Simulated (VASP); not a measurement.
Wanted: the native input for a VASP 6.6.1 run.

```
Task                   : single point
Functional             : PBE
Potentials or basis    : VASP PAW PBE potentials, release 64 (Sc_sv, In_d, Se)
Cutoff                 : 500 eV
k mesh                 : 5 × 5 × 2
Occupations            : gaussian, width 0.2 eV
Spin                   : no spin polarisation
Dipole correction      : no
Further INCAR settings : ALGO = Normal; EDIFF = 1e-06; NBANDS = 32
```

The structure of ScIn2Se2 lies in POSCAR:

```
ScIn2Se2
1.0
    3.8516741907      0.0000000000      0.0000000000
   -1.9258370953      3.3356476962      0.0000000000
    0.0000000000      0.0000000000     10.4050798040
Sc In Se
1 2 2
Direct
    0.0000000000      0.0000000000      0.0000000000
    0.3333333333      0.6666666667      0.6258142305
    0.6666666667      0.3333333333      0.3741857695
    0.6666666667      0.3333333333      0.8497543886
    0.3333333333      0.6666666667      0.1502456114
```

One way to write it, as run:

INCAR

```
PREC = Accurate ; ENCUT = 500
EDIFF = 1E-6 ; ISMEAR = 0
SIGMA = 0.2 ; LREAL = False
LASPH = True ; NELM = 120
ALGO = Normal ; ISIF = 2
LWAVE = False ; LCHARG = False
GGA = PE ; NBANDS = 32
GGA_COMPAT = False
```

KPOINTS

```
Automatic mesh
0
Gamma
  5 5 2
```

Potentials or basis: VASP PAW PBE potentials, release 64 (Sc_sv, In_d, Se).

Launch:

```console
$ cat potpaw_PBE.64/Sc_sv/POTCAR potpaw_PBE.64/In_d/POTCAR potpaw_PBE.64/Se/POTCAR > POTCAR
$ mpirun -np 1 vasp_std > vasp.out
```

Results of the run:

```
Pressure               : 0.0 GPa
Largest force          : 0.032 eV/Å
Band gap on the k mesh : zero (an odd number of electrons rules out a gap without spin polarisation)
```

Caveat: the k points lie up to 0.38 Å⁻¹ apart, too coarse for converged energies and pressures of a metal; spin-orbit coupling is left out, which moves the levels of the heavy elements.

Run time: 47 s on 1 thread of Intel Xeon 8481C, on a shared host, peak memory 0.25 GiB.
